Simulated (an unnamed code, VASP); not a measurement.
# Co in VASP and in the unnamed code

```xyz
4
Lattice="2.4706 0.0000 0.0000 -1.2353 2.1396 0.0000 0.0000 0.0000 8.0882" Properties=species:S:1:pos:R:3 pbc="T T T"
Co    1.2353    0.7132    6.0662
Co    0.0000    0.0000    4.0441
Co    0.0000    1.4264    2.0221
Co    0.0000    0.0000    0.0000
```

Alike in both runs: task relaxation of cell and atoms; functional PBEsol; k mesh 12 × 12 × 4; occupations fermi-dirac, width 0.05 eV; collinear spin.

|  | VASP | unnamed code |
| --- | --- | --- |
| version | VASP 6.6.1 | unnamed code |
| potentials or method | VASP PAW PBE potentials, release 64 (Co), cutoff 600 eV | all-electron LAPW, scalar-relativistic |

|  | VASP | unnamed code | unnamed code less VASP |
| --- | --- | --- | --- |
| net moment per atom (μB) | 1.60 | 1.62 | +0.018 |
| size of the moment on the site where the two differ most (μB) | 1.62 | 1.68 | +0.066 |
| relaxed volume (Å³/atom) | 10.37 | 10.41 | +0.044 |
| relaxed length of the cell vector where the two differ most in proportion (Å) | 2.456 | 2.459 | +0.0035 |

VASP's potentials were made for PBE, not for PBEsol. Site moments also hang on the region over which each program counts them. The unnamed code ran all-electron here, and VASP with PAW potentials.

Run times:

|  | VASP | unnamed code |
| --- | --- | --- |
| wall time | not given | 52 s |
| run on | 1 core | 4 threads |
| processor | Intel Xeon 6975P-C (Granite Rapids) | Intel Xeon 6975P-C (Granite Rapids) |
| launch command | `mpirun -np 1 vasp_std > vasp.out` | `dft run input.yaml --threads 4 --pin off --max-ram 12288MiB --backend cpu --events-out ev --progress --plain --runs-dir out` |

Each run was timed once on a shared host, so it is rough. The unnamed code's time covers its whole relaxation, of 5 steps. The unnamed code was a development build.
